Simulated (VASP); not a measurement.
# CdTeH2 in VASP: notebook

CdTeH2 is run at these levels: PBE+D3(BJ); tasks: single point.

Everything below comes from runs of VASP 6.6.1. Logs are shortened: lines on timing, memory, paths and dates and some standing lists are left out, and cuts for length are marked.

## (1) The cell of the first run

The cell holds a slab with vacuum, 4 atoms: a = 4.680 Å, b = 4.680 Å, c = 18.530 Å, α = 90.00°, β = 90.00°, γ = 120.00°.

## (2) Single point, PBE+D3(BJ)

Contents of INCAR:

```
ALGO = Normal
DIPOL = 0.5 0.5 0.334
EDIFF = 1E-6
ENCUT = 400
GGA = PE
GGA_COMPAT = F
IDIPOL = 3
ISIF = 2
ISMEAR = 0
IVDW = 12
LASPH = T
LCHARG = F
LDIPOL = T
LREAL = F
LWAVE = F
NBANDS = 18
NELM = 120
NELMDL = -8
PREC = Accurate
SIGMA = 0.05
```

Contents of KPOINTS:

```
k-points
0
Gamma
  6 6 1
```

Contents of POSCAR:

```
CdTeH2
1.0
    4.6795477151      0.0000000000      0.0000000000
   -2.3397738575      4.0526071995      0.0000000000
    0.0000000000      0.0000000000     18.5299487853
Cd Te H
1 1 2
Direct
    0.3333333333      0.6666666667      0.2444663414
    0.6666666667      0.3333333333      0.2158667596
   -0.0462665121      0.0462665121      0.4387464250
    0.0462665121     -0.0462665121      0.4387464250
```

Potentials or basis: VASP PAW PBE potentials, release 64 (Cd, Te, H).

On the command line:

```bash
$ cat potpaw_PBE.64/Cd/POTCAR potpaw_PBE.64/Te/POTCAR potpaw_PBE.64/H/POTCAR > POTCAR
$ mpirun -np 1 vasp_std > vasp.out
```

OUTCAR:

```text
EDIFF = 1E-6
   ENCUT = 400
   GGA = PE
   ISIF = 2
   ISMEAR = 0
   IVDW = 12
   LASPH = T
   LREAL = F
   NELM = 120
   NELMDL = -8
   PREC = Accurate
 IVDW          = 12

 ion  position               nearest neighbor table
   1  0.333  0.667  0.244-   2 2.75   2 2.75   2 2.75
   2  0.667  0.333  0.216-   1 2.75   1 2.75   1 2.75
   3  0.954  0.046  0.439-   4 0.75
   4  0.046  0.954  0.439-   3 0.75

  LATTYP: Found a hexagonal cell.
 ALAT       =     4.6795477151
 C/A-ratio  =     3.9597734468

  Lattice vectors:

 A1 = (   4.6795477151,   0.0000000000,   0.0000000000)
 A2 = (  -2.3397738575,   4.0526071995,   0.0000000000)
 A3 = (   0.0000000000,   0.0000000000,  18.5299487853)

Analysis of symmetry for initial positions (statically):
=====================================================================
 Subroutine PRICEL returns:
 Original cell was already a primitive cell.

 Routine SETGRP: Setting up the symmetry group for a
 hexagonal supercell.

 Subroutine GETGRP returns: Found  2 space group operations
 (whereof  2 operations were pure point group operations)
 out of a pool of 24 trial point group operations.

The static configuration has the point symmetry C_1h.

Analysis of symmetry for dynamics (positions and initial velocities):
=====================================================================
 Subroutine PRICEL returns:
 Original cell was already a primitive cell.

 Routine SETGRP: Setting up the symmetry group for a
 hexagonal supercell.

 Subroutine GETGRP returns: Found  2 space group operations
 (whereof  2 operations were pure point group operations)
 out of a pool of 24 trial point group operations.

The dynamic configuration has the point symmetry C_1h.

 Subroutine INISYM returns: Found  2 space group operations
 (whereof  2 operations are pure point group operations),
 and found     1 'primitive' translations

----------------------------------------------------------------------------------------

                                     Primitive cell

  volume of cell :     351.4088

  direct lattice vectors                    reciprocal lattice vectors
     4.679547715  0.000000000  0.000000000     0.213695866  0.123377366  0.000000000
    -2.339773857  4.052607199  0.000000000     0.000000000  0.246754731  0.000000000
     0.000000000  0.000000000 18.529948785     0.000000000  0.000000000  0.053966690

  length of vectors
     4.679547715  4.679547715 18.529948785     0.246754731  0.246754731  0.053966690

  position of ions in fractional coordinates (direct lattice)
     0.333333333  0.666666667  0.244466341
     0.666666667  0.333333333  0.215866760
     0.953733488  0.046266512  0.438746425
     0.046266512  0.953733488  0.438746425

  ion indices of the primitive-cell ions
   primitive index   ion index
                 1           1
                 2           2
                 3           3
                 4           4

----------------------------------------------------------------------------------------

 KPOINTS: k-points

Automatic generation of k-mesh.
 Grid dimensions read from file:
 generate k-points for:    6    6    1

 Generating k-lattice:

  Cartesian coordinates                     Fractional coordinates (reciprocal lattice)
     0.035615978  0.020562894  0.000000000     0.166666667 -0.000000000  0.000000000
     0.000000000  0.041125789  0.000000000     0.000000000  0.166666667  0.000000000
     0.000000000  0.000000000  0.053966690     0.000000000  0.000000000  1.000000000

  Length of vectors
     0.041125789  0.041125789  0.053966690

  Shift w.r.t. Gamma in fractional coordinates (k-lattice)
     0.000000000  0.000000000  0.000000000

 Subroutine IBZKPT returns following result:
 ===========================================

 Found     13 irreducible k-points:

 Following reciprocal coordinates:
            Coordinates               Weight
  0.000000  0.000000  0.000000      1.000000
  0.166667 -0.000000  0.000000      4.000000
 -0.166667  0.166667  0.000000      2.000000
  0.333333 -0.000000  0.000000      4.000000
 -0.333333  0.333333  0.000000      2.000000
  0.500000  0.000000  0.000000      2.000000
  0.500000  0.500000  0.000000      1.000000
  0.166667  0.166667  0.000000      2.000000
 -0.166667  0.333333  0.000000      4.000000
  0.333333  0.166667  0.000000      4.000000
 -0.166667  0.500000  0.000000      4.000000
  0.500000  0.333333  0.000000      4.000000
  0.333333  0.333333  0.000000      2.000000
   k-points           NKPTS =     13   k-points in BZ     NKDIM =     13   number of bands    NBANDS=     18
   number of dos      NEDOS =    301   number of ions     NIONS =      4
   total plane-waves  NPLWV = 129024
   dimension x,y,z NGX =    32 NGY =   32 NGZ =  126
   dimension x,y,z NGXF=    64 NGYF=   64 NGZF=  252
   ions per type =               1   1   2
   NGX,Y,Z   is equivalent  to a cutoff of  11.37, 11.37, 11.30 a.u.
   NGXF,Y,Z  is equivalent  to a cutoff of  22.74, 22.74, 22.61 a.u.
 SYSTEM =  unknown system
   PREC   = accura    normal or accurate (medium, high low for compatibility)
   ISTART =      0    job   : 0-new  1-cont  2-samecut
   ICHARG =      2    charge: 1-file 2-atom 10-const
   ISPIN  =      1    spin polarized calculation?
   LNONCOLLINEAR =      F non collinear calculations
   LSORBIT =      F    spin-orbit coupling
   LASPH  =      T    aspherical Exc in radial PAW
   ENCUT  =  400.0 eV  29.40 Ry    5.42 a.u.   7.63  7.63 30.22*2*pi/ulx,y,z
   NELM   =    120;   NELMIN=  2; NELMDL= -8     # of ELM steps
   EDIFF  = 0.1E-05   stopping-criterion for ELM
   LREAL  =      F    real-space projection
   EDIFFG = 0.1E-04   stopping-criterion for IOM
   NSW    =      0    number of steps for IOM
   IBRION =     -1    ionic relax: 0-MD 1-quasi-New 2-CG
   NFREE  =      0    steps in history (QN), initial steepest desc. (CG)
   ISIF   =      2    stress and relaxation
   ISYM   =      2    0-nonsym 1-usesym 2-fastsym
   POTIM  = 0.5000    time-step for ionic-motion
   TEBEG  =    0.0;   TEEND  =   0.0 temperature during run
   PSTRESS=    0.0 pullay stress
   NELECT =      20.0000    total number of electrons
   NUPDOWN=      -1.0000    fix difference up-down
   EMIN   =  10.00;   EMAX   =-10.00  energy-range for DOS
   EFERMI =   0.00;   METHOD = LEGACY
   ISMEAR =     0;   SIGMA  =   0.05  broadening in eV -4-tet -1-fermi 0-gaus
   EFERMI_NEDOS =   21; number of points for ismear=-14 and -15
   IALGO  =     38    algorithm
   IMIX   =      4    mixing-type and parameters
     AMIX     =   0.40;   BMIX     =  1.00
     AMIX_MAG =   1.60;   BMIX_MAG =  1.00
  volume/ion in A,a.u.               =      87.85       592.86
  Fermi-wavevector in a.u.,A,eV,Ry     =   0.629720  1.189998  5.395348  0.396547
  Thomas-Fermi vector in A             =   1.692106
   LORBIT       =      0    0 simple, 1 ext, 2 COOP (PROOUT), +10 PAW based schemes
   GGA     = PE    functional components
   LHFCALC =     F    Hartree Fock is set to
   AEXX    =    0.0000 exact exchange contribution
   IVDW    =    12    specifies the selected vdW correction
   LEPSILON=     F    determine dielectric tensor
   LRPA    =     F    only Hartree local field effects (RPA)
 non-spin polarized calculation
 Gauss-broadening in eV      SIGMA  =   0.05
  energy-cutoff  :      400.00
  volume of cell :      351.41
 maximum number of plane-waves:      6399
 NGX is ok and might be reduce to    32
   NGX = 15   NGY = 15   NGZ = 61

 dipolmoment           0.000000      0.000000      0.000015 electrons x Angstroem

 number of electron      20.0000012 magnetization

 dipolmoment           0.000000      0.000000     -0.077360 electrons x Angstroem

 Free energy of the ion-electron system (eV)
  ---------------------------------------------------
  ext. energy  EPLUGINS =         0.00000000
  ---------------------------------------------------
  free energy    TOTEN  =       -11.07690984 eV

  energy without entropy =      -11.07690984  energy(sigma->0) =      -11.07690984

 E-fermi :  -3.5747     XC(G=0):  -2.7611

 val. band max:       -3.7913824552   @ k =   0.0000   0.0000   0.0000
 cond. band min:      -2.5106705211   @ k =   0.0000   0.0000   0.0000
 fundamental gap:      1.2807119341
 Fermi energy:        -3.5747353337

 k-point     1 :       0.0000    0.0000    0.0000
  band No.  band energies     occupation
      1     -14.1559      2.00000
      2     -11.8104      2.00000
      3     -11.8103      2.00000
      4     -11.5482      2.00000
      5     -11.5480      2.00000
      6     -11.3805      2.00000
[... 10 lines left out ...]
     17       2.1694      0.00000
     18       3.4071      0.00000

 k-point     2 :       0.1667   -0.0000    0.0000
  band No.  band energies     occupation
      1     -14.0847      2.00000
      2     -11.7803      2.00000
      3     -11.7772      2.00000
      4     -11.5604      2.00000
      5     -11.5484      2.00000
      6     -11.3401      2.00000
[... 10 lines left out ...]
     17       2.2693      0.00000
     18       3.2738      0.00000

 k-point     3 :      -0.1667    0.1667    0.0000
  band No.  band energies     occupation
      1     -14.0848      2.00000
      2     -11.7802      2.00000
      3     -11.7772      2.00000
      4     -11.5602      2.00000
      5     -11.5486      2.00000
      6     -11.3401      2.00000
[... 10 lines left out ...]
     17       2.2732      0.00000
     18       3.1199      0.00000

 k-point     4 :       0.3333   -0.0000    0.0000
  band No.  band energies     occupation
      1     -13.9446      2.00000
      2     -11.7198      2.00000
      3     -11.6948      2.00000
      4     -11.5787      2.00000
      5     -11.5469      2.00000
      6     -11.2157      2.00000
[... 144 lines left out ...]
      4     -11.5828      2.00000
      5     -11.5505      2.00000
      6     -11.0974      2.00000
[... 10 lines left out ...]
     17       3.1489      0.00000
     18       3.3833      0.00000

 k-point    12 :       0.5000    0.3333    0.0000
  band No.  band energies     occupation
      1     -13.8770      2.00000
      2     -11.6963      2.00000
      3     -11.6553      2.00000
      4     -11.5828      2.00000
      5     -11.5506      2.00000
      6     -11.0975      2.00000
[... 10 lines left out ...]
     17       3.3377      0.00000
     18       3.4612      0.00000

 k-point    13 :       0.3333    0.3333    0.0000
  band No.  band energies     occupation
      1     -13.8441      2.00000
      2     -11.6751      2.00000
      3     -11.6498      2.00000
      4     -11.5824      2.00000
      5     -11.5605      2.00000
      6     -11.0128      2.00000
[... 10 lines left out ...]
     17       3.4394      0.00000
     18       3.9451      0.00000

------------------------ aborting loop because EDIFF is reached ----------------------------------------

 vacuum level on the upper side and lower side of the slab       (xc-potential included)        -0.525         0.168

 Edisp (eV)   -0.33688

 E8    (eV) :    -0.1527

  FORCE on cell =-STRESS in cart. coord.  units (eV):
  Direction    XX          YY          ZZ          XY          YZ          ZX
  --------------------------------------------------------------------------------------
  -------------------------------------------------------------------------------------
  Total      -0.23024    -0.22811    -0.34440     0.00184     0.00839    -0.01454
  in kB      -1.04973    -1.04004    -1.57022     0.00839     0.03826    -0.06627
  external pressure =       -1.22 kB  Pullay stress =        0.00 kB

 VOLUME and BASIS-vectors are now :
 -----------------------------------------------------------------------------
  energy-cutoff  :      400.00
  volume of cell :      351.41
      direct lattice vectors                 reciprocal lattice vectors
     4.679547715  0.000000000  0.000000000     0.213695866  0.123377366  0.000000000
    -2.339773857  4.052607199  0.000000000     0.000000000  0.246754731  0.000000000
     0.000000000  0.000000000 18.529948785     0.000000000  0.000000000  0.053966690

 POSITION                                       TOTAL-FORCE (eV/Angst)
 -----------------------------------------------------------------------------------
     -0.00000      2.70174      4.52995         0.001543     -0.000891      0.025194
      2.33977      1.35087      4.00000         0.002164     -0.001249     -0.000330
      4.35479      0.18750      8.12995        -0.040934      0.023633     -0.012962
     -2.01501      3.86511      8.12995         0.037227     -0.021493     -0.011902
 -----------------------------------------------------------------------------------
    total drift:                               -0.000006      0.000004     -0.000641

  FREE ENERGIE OF THE ION-ELECTRON SYSTEM (eV)
  ---------------------------------------------------
  free  energy   TOTEN  =       -11.4137907266 eV

  energy  without entropy=      -11.4137907266  energy(sigma->0) =      -11.41379073

 vacuum level on the upper side and lower side of the slab         1.085         1.813
```

Wall time 98 s (1 thread of Intel Xeon Platinum 8488C (Sapphire Rapids), shared host); peak memory 0.38 GiB.

Results:

| Quantity | Value |
| --- | --- |
| Free energy | -11.4138 eV |
| Largest force | 0.049 eV/Å |
| Band gap on the k mesh | 1.28 eV |
| Dispersion energy per atom | -0.084 eV |

Forces on the atoms (eV/Å):
```
Cd   0.002 -0.001  0.025
Te   0.002 -0.001  0.000
H   -0.041  0.024 -0.013
H    0.037 -0.021 -0.012
```

Caveat: spin-orbit coupling is left out, which moves the levels of the heavy elements.

(Continued in part 2 of 3.)
